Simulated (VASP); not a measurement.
Wanted: the native input for a VASP 6.6.1 run.

- Task: single point
- Functional: r2SCAN
- Potentials or basis: VASP PAW PBE potentials, release 64 (Mn_pv)
- Cutoff: 520 eV
- k mesh: 26 × 26 × 26
- Occupations: fermi-dirac, width 0.1 eV
- Spin: no spin polarisation
- Dipole correction: no
- Further INCAR settings: ALGO = Normal; EDIFF = 1e-06; NBANDS = 12

The system is Mn.

```
Mn
1.0
    -1.38029    1.38029    1.38029
     1.38029   -1.38029    1.38029
     1.38029    1.38029   -1.38029
Mn
1
Direct
  0.00000 0.00000 0.00000
```

This isn't the form of Mn at room conditions, which is a 58-atom cubic cell.

One way to write it, as run:

POSCAR

```
Mn
1.0
   -1.3802885588      1.3802885588      1.3802885588
    1.3802885588     -1.3802885588      1.3802885588
    1.3802885588      1.3802885588     -1.3802885588
Mn
1
Direct
    0.0000000000      0.0000000000      0.0000000000
```

INCAR.step1

```
ALGO     = Normal         # electronic algorithm
EDIFF    = 1E-4           # SCF threshold, eV
ENCUT    = 520            # plane-wave cutoff, eV
GGA      = PE             # functional
ISMEAR   = -1             # smearing method
LASPH    = True           # aspherical terms in the spheres
LCHARG   = False          # write CHGCAR
LREAL    = False          # projectors in reciprocal space
LWAVE    = True           # write WAVECAR
NBANDS   = 12             # bands
NELM     = 80             # most SCF steps
PREC     = Accurate       # precision mode
SIGMA    = 0.1            # smearing width, eV
```

INCAR.step2

```
ALGO     = Normal         # electronic algorithm
EDIFF    = 1E-6           # SCF threshold, eV
ENCUT    = 520            # plane-wave cutoff, eV
ISIF     = 2              # what is computed and relaxed
ISMEAR   = -1             # smearing method
ISTART   = 1            
LASPH    = True           # aspherical terms in the spheres
LCHARG   = True           # write CHGCAR
LELF     = True           # ELF
LMIXTAU  = True         
LREAL    = False          # projectors in reciprocal space
LVHAR    = True         
LWAVE    = False          # write WAVECAR
METAGGA  = R2SCAN         # meta-GGA
NBANDS   = 12             # bands
NELM     = 80             # most SCF steps
PREC     = Accurate       # precision mode
SIGMA    = 0.1            # smearing width, eV
```

KPOINTS

```
k-points
0
Gamma
  26 26 26
```

Potentials or basis: VASP PAW PBE potentials, release 64 (Mn_pv).

Run with:

```bash
$ cat potpaw_PBE.64/Mn_pv/POTCAR > POTCAR
$ cp INCAR.step1 INCAR
$ mpirun -np 1 vasp_std > vasp.out
$ cp INCAR.step2 INCAR
$ mpirun -np 1 vasp_std > vasp.out
```

Results of the run:

The pressure is 0.2 GPa and the band gap on the k mesh is zero (an odd number of electrons rules out a gap without spin polarisation).

Caveat: the PAW data sets were made with another functional, which shifts forces and pressure a little; the run has no spin polarisation.

It took 4.9 min on 1 thread of Intel Xeon 8259CL, with other jobs on the host, peak memory 0.18 GiB.
